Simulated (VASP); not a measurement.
# CoSi3 (P4/mmm) in VASP: single point with PBE

Aim: the single point of CoSi3 with PBE.

Program: VASP 6.6.1. These are calculated values, not measurements. Logs are shortened: lines on timing, memory, paths and dates and some standing lists are left out, and cuts for length are marked.

## (1) The cell of the first run

It takes space group P4/mmm (No. 123, tetragonal). The conventional cell has a = 2.692 Å, b = 2.692 Å, c = 6.912 Å, α = 90.00°, β = 90.00°, γ = 90.00°. Within 3.2 Å of Co (site symmetry 4/mmm) lie 8 Si at 2.41 Å and 4 Co at 2.69 Å. Within 3.5 Å of Si (site symmetry 4/mmm) lie 12 Si at 2.69 to 2.74 Å and 2 Co at 3.46 Å. Within 3.2 Å of Si (site symmetry 4mm) lie 4 Co at 2.41 Å and 9 Si at 2.69 to 2.96 Å.

The cell was generated, and may not be a known phase.

## (2) Single point, PBE, collinear spin, ferromagnetic start

The input, INCAR:

```
SYSTEM = CoSi3
PREC = Accurate
ENCUT = 600
EDIFF = 1E-6
ISMEAR = 0
SIGMA = 0.2
LREAL = .FALSE.
LASPH = .TRUE.
NELM = 200
ALGO = Normal
ISIF = 2
LWAVE = .FALSE.
LCHARG = .FALSE.
ISPIN = 2
MAGMOM = 3 0 0 0
LORBIT = 11
LMAXMIX = 4
GGA = PE
NBANDS = 22
GGA_COMPAT = .FALSE.
```

The input, KPOINTS:

```
Automatic mesh
0
G
  6 6 3
  0 0 0
```

The input, POSCAR:

```
CoSi3
1.0
    2.6918702496      0.0000000000      0.0000000000
    0.0000000000      2.6918702496      0.0000000000
    0.0000000000      0.0000000000      6.9115649687
Co Si
1 3
Direct
    0.0000000000      0.0000000000      0.0000000000
    0.0000000000      0.0000000000      0.5000000000
    0.5000000000      0.5000000000      0.7859541230
    0.5000000000      0.5000000000      0.2140458770
```

Potentials or basis: VASP PAW PBE potentials, release 64 (Co, Si).

Command:

```sh
cat potpaw_PBE.64/Co/POTCAR potpaw_PBE.64/Si/POTCAR > POTCAR
mpirun -np 1 vasp_std > vasp.out
```

OUTCAR:

```text
SYSTEM = CoSi3
   PREC = Accurate
   ENCUT = 600
   EDIFF = 1E-6
   ISMEAR = 0
   LREAL = .FALSE.
   LASPH = .TRUE.
   NELM = 200
   ISIF = 2
   ISPIN = 2
   LORBIT = 11
   GGA = PE

 ion  position               nearest neighbor table
   1  0.000  0.000  0.000-   3 2.41   4 2.41   3 2.41   4 2.41   3 2.41   4 2.41   3 2.41   4 2.41

   2  0.000  0.000  0.500-   3 2.74   4 2.74   3 2.74   4 2.74   3 2.74   4 2.74   3 2.74   4 2.74

   3  0.500  0.500  0.786-   1 2.41   1 2.41   1 2.41   1 2.41   2 2.74   2 2.74   2 2.74   2 2.74
                             4 2.96
   4  0.500  0.500  0.214-   1 2.41   1 2.41   1 2.41   1 2.41   2 2.74   2 2.74   2 2.74   2 2.74
                             3 2.96

  LATTYP: Found a simple tetragonal cell.
 ALAT       =     2.6918702496
 C/A-ratio  =     2.5675698781

  Lattice vectors:

 A1 = (   2.6918702496,   0.0000000000,   0.0000000000)
 A2 = (   0.0000000000,   2.6918702496,   0.0000000000)
 A3 = (   0.0000000000,   0.0000000000,   6.9115649687)

Analysis of symmetry for initial positions (statically):
=====================================================================
 Subroutine PRICEL returns:
 Original cell was already a primitive cell.

 Routine SETGRP: Setting up the symmetry group for a
 simple tetragonal supercell.

 Subroutine GETGRP returns: Found 16 space group operations
 (whereof 16 operations were pure point group operations)
 out of a pool of 16 trial point group operations.

The static configuration has the point symmetry D_4h.

Analysis of symmetry for dynamics (positions and initial velocities):
=====================================================================
 Subroutine PRICEL returns:
 Original cell was already a primitive cell.

 Routine SETGRP: Setting up the symmetry group for a
 simple tetragonal supercell.

 Subroutine GETGRP returns: Found 16 space group operations
 (whereof 16 operations were pure point group operations)
 out of a pool of 16 trial point group operations.

The dynamic configuration has the point symmetry D_4h.

Analysis of structural, dynamic, and magnetic symmetry:
=====================================================================
 Subroutine PRICEL returns:
 Original cell was already a primitive cell.

 Routine SETGRP: Setting up the symmetry group for a
 simple tetragonal supercell.

 Subroutine GETGRP returns: Found 16 space group operations
 (whereof 16 operations were pure point group operations)
[... 128 lines left out ...]
   AEXX    =    0.0000 exact exchange contribution
   IVDW    =     0    specifies the selected vdW correction
   LEPSILON=     F    determine dielectric tensor
   LRPA    =     F    only Hartree local field effects (RPA)
 spin polarized calculation
 Gauss-broadening in eV      SIGMA  =   0.20
  energy-cutoff  :      600.00
  volume of cell :       50.08
 maximum number of plane-waves:      1691
 NGX is ok and might be reduce to    24

 number of electron      20.9999999 magnetization       0.0006665

 number of electron      20.9999999 magnetization      -0.0000726

 Free energy of the ion-electron system (eV)
  ---------------------------------------------------
  ext. energy  EPLUGINS =         0.00000000
  ---------------------------------------------------
  free energy    TOTEN  =       -23.13493602 eV

  energy without entropy =      -23.07226602  energy(sigma->0) =      -23.10360102

 E-fermi :  11.2500     XC(G=0): -11.9769

 val. band max:       11.2217433826   @ k =   0.3333   0.3333   0.0000
 cond. band min:      11.3198824994   @ k =   0.5000   0.3333   0.3333
 fundamental gap:      0.0981391168
 Fermi energy:        11.2500411168

 spin component 1

 k-point     1 :       0.0000    0.0000    0.0000
  band No.  band energies     occupation
      1      -3.0799      1.00000
      2      -0.4018      1.00000
      3       0.5531      1.00000
      4       7.4676      1.00000
      5       7.9978      1.00000
      6       8.2696      1.00000
[... 489 lines left out ...]
     21      17.8263      0.00000
     22      22.0981      0.00000
 Fermi energy:        11.2500411168

 spin component 2

 k-point     1 :       0.0000    0.0000    0.0000
  band No.  band energies     occupation
      1      -3.0799      1.00000
      2      -0.4018      1.00000
      3       0.5531      1.00000
      4       7.4675      1.00000
      5       7.9976      1.00000
      6       8.2696      1.00000
[... 489 lines left out ...]
     21      17.8263      0.00000
     22      22.0982      0.00000

------------------------ aborting loop because EDIFF is reached ----------------------------------------

  FORCE on cell =-STRESS in cart. coord.  units (eV):
  Direction    XX          YY          ZZ          XY          YZ          ZX
  --------------------------------------------------------------------------------------
  -------------------------------------------------------------------------------------
  Total       -0.0540583     -0.0540583      0.0805231      0.0000000      0.0000000     -0.0000000
  in kB       -1.7293716     -1.7293716      2.5760026      0.0000000      0.0000000     -0.0000000
  external PRESSURE =      -0.2942469 kB  Pullay stress =       0.0000000 kB

 VOLUME and BASIS-vectors are now :
 -----------------------------------------------------------------------------
  energy-cutoff  :      600.00
  volume of cell :       50.08
      direct lattice vectors                 reciprocal lattice vectors
     2.691870250  0.000000000  0.000000000     0.371488930  0.000000000  0.000000000
     0.000000000  2.691870250  0.000000000     0.000000000  0.371488930  0.000000000
     0.000000000  0.000000000  6.911564969     0.000000000  0.000000000  0.144685032

 POSITION                                       TOTAL-FORCE (eV/Angst)
 -----------------------------------------------------------------------------------
      0.00000      0.00000      0.00000        -0.000000     -0.000000      0.000000
      0.00000      0.00000      3.45578        -0.000000     -0.000000      0.000000
      1.34594      1.34594      5.43217         0.000000     -0.000000      0.006272
      1.34594      1.34594      1.47939        -0.000000      0.000000     -0.006272
 -----------------------------------------------------------------------------------
    total drift:                                0.000000      0.000000     -0.000000

  FREE ENERGIE OF THE ION-ELECTRON SYSTEM (eV)
  ---------------------------------------------------
  free  energy   TOTEN  =       -23.1349360214 eV

  energy  without entropy=      -23.0722660194  energy(sigma->0) =      -23.10360102

 total charge

# of ion       s       p       d       tot
------------------------------------------
    1        0.439   0.597   7.561   8.597
    2        0.829   0.695   0.000   1.523
    3        0.769   0.806   0.000   1.575
    4        0.769   0.806   0.000   1.575
--------------------------------------------------
tot          2.806   2.903   7.561  13.270

 magnetization (x)

# of ion       s       p       d       tot
------------------------------------------
    1       -0.000   0.000  -0.000  -0.000
    2       -0.000  -0.000   0.000  -0.000
    3        0.000   0.000   0.000   0.000
    4        0.000   0.000   0.000   0.000
--------------------------------------------------
tot          0.000   0.000  -0.000  -0.000
```

Wall time 52 s (1 thread of Intel Xeon 8481C, shared host); peak memory 0.22 GiB.

What came out:

```
Free energy                                           : -23.1349 eV
Pressure                                              : 0.0 GPa
Largest force                                         : 0.006 eV/Å
Net moment                                            : 0.00 μB per cell
Valence electrons inside the program's atomic spheres : Co 8.60; Si 1.52, 1.57 (each value once)
```

Forces on the atoms (eV/Å):
```
Co   0.000  0.000  0.000
Si   0.000  0.000  0.000
Si   0.000  0.000  0.006
Si   0.000  0.000 -0.006
```

Stress tensor (GPa, compression positive):
```
-0.17  0.00  0.00
 0.00 -0.17  0.00
 0.00  0.00  0.26
```

Levels at points of the mesh, in eV from the Fermi level:
Spin up:
```csv
k point,band 8,band 9,band 10,band 11,band 12,band 13
"(0.00, 0.00, 0.00)",-1.69,-0.88,1.01,3.97,3.97,5.47
"(0.50, 0.00, 0.00)",-2.23,-1.96,-1.35,0.18,2.01,2.58
"(0.50, 0.50, 0.00)",-1.93,-1.38,-1.38,-1.26,-0.60,-0.20
```
Spin down:
| k point | band 7 | band 8 | band 9 | band 10 | band 11 | band 12 | band 13 | band 14 |
| --- | --- | --- | --- | --- | --- | --- | --- | --- |
| (0.00, 0.00, 0.00) | -1.69 | -1.69 | -0.88 | 1.01 | 3.97 | 3.97 | 5.47 | 6.95 |
| (0.50, 0.00, 0.00) | -2.33 | -2.23 | -1.96 | -1.35 | 0.18 | 2.01 | 2.58 | 4.07 |
| (0.50, 0.50, 0.00) | -2.50 | -1.93 | -1.38 | -1.38 | -1.26 | -0.60 | -0.20 | 0.28 |

Caveat: the k points lie up to 0.39 Å⁻¹ apart; the moments typed at the start vanished in this run.
